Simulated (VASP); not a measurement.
Write the native input for VASP 6.6.1 that does the following.

```yaml
Task: relaxation of cell and atoms
Functional: PBEsol
Potentials_or_basis: VASP PAW PBE potentials, release 64 (Ag, I)
Cutoff: 500 eV
k_mesh: 8 × 8 × 8
Occupations: gaussian, width 0.02 eV
Spin: no spin polarisation
Dipole_correction: no
Further_INCAR_settings: ALGO = Normal; EDIFF = 1e-07; IBRION = 2; EDIFFG = -0.005; NSW = 100; ISIF = 3
```

The structure of AgI lies in POSCAR:

```
AgI
1.0
   -2.3945800000      2.3945800000      3.1947730000
    2.3945800000     -2.3945800000      3.1947730000
    2.3945800000      2.3945800000     -3.1947730000
Ag I
1 1
Direct
    0.2500000000      0.7500000000      0.5000000000
    0.0000000000      0.0000000000      0.0000000000
```

One way to write it, as run:

INCAR

```
SYSTEM = AgI
ALGO     = Normal         ! electronic algorithm
EDIFF    = 1E-7           ! SCF threshold, eV
EDIFFG   = -0.005         ! ionic threshold
ENCUT    = 500            ! plane-wave cutoff, eV
GGA      = PS             ! functional
GGA_COMPAT= .FALSE.      
IBRION   = 2              ! ionic algorithm
ISIF     = 3              ! what is computed and relaxed
ISMEAR   = 0              ! smearing method
LASPH    = .TRUE.         ! aspherical terms in the spheres
LCHARG   = .FALSE.        ! write CHGCAR
LREAL    = .FALSE.        ! projectors in reciprocal space
LWAVE    = .FALSE.        ! write WAVECAR
NELM     = 120            ! most SCF steps
NELMIN   = 4            
NSW      = 100            ! ionic steps
PREC     = Accurate       ! precision mode
SIGMA    = 0.02           ! smearing width, eV
```

KPOINTS

```
k-points
0
G
  8 8 8
  0 0 0
```

Potentials or basis: VASP PAW PBE potentials, release 64 (Ag, I).

Run with:

```sh
$ cat potpaw_PBE.64/Ag/POTCAR potpaw_PBE.64/I/POTCAR > POTCAR
$ mpirun -np 1 vasp_std > vasp.out
```

Results of the run:

```json
{
  "Relaxed volume": "33.49 Å³/atom",
  "Relaxed cell": "a = 4.559 Å, b = 4.559 Å, c = 4.559 Å, α = 120.03°, β = 120.03°, γ = 89.95°",
  "Space group after relaxing (to 0.05 Å)": "F-43m (No. 216)",
  "Energy gained by relaxing": "28.5 meV/atom",
  "Ionic steps": "11",
  "Pressure after relaxing": "0.0 GPa",
  "Band gap on the k mesh": "1.20 eV, direct"
}
```

Caveat: the PAW data sets were made with another functional, which shifts forces and pressure a little; spin-orbit coupling is left out, which moves the levels of the heavy elements.

It took 3.3 min on 1 thread of Intel(R) Xeon(R) 6975P-C (Granite Rapids), with other jobs on the host, peak memory 0.27 GiB.
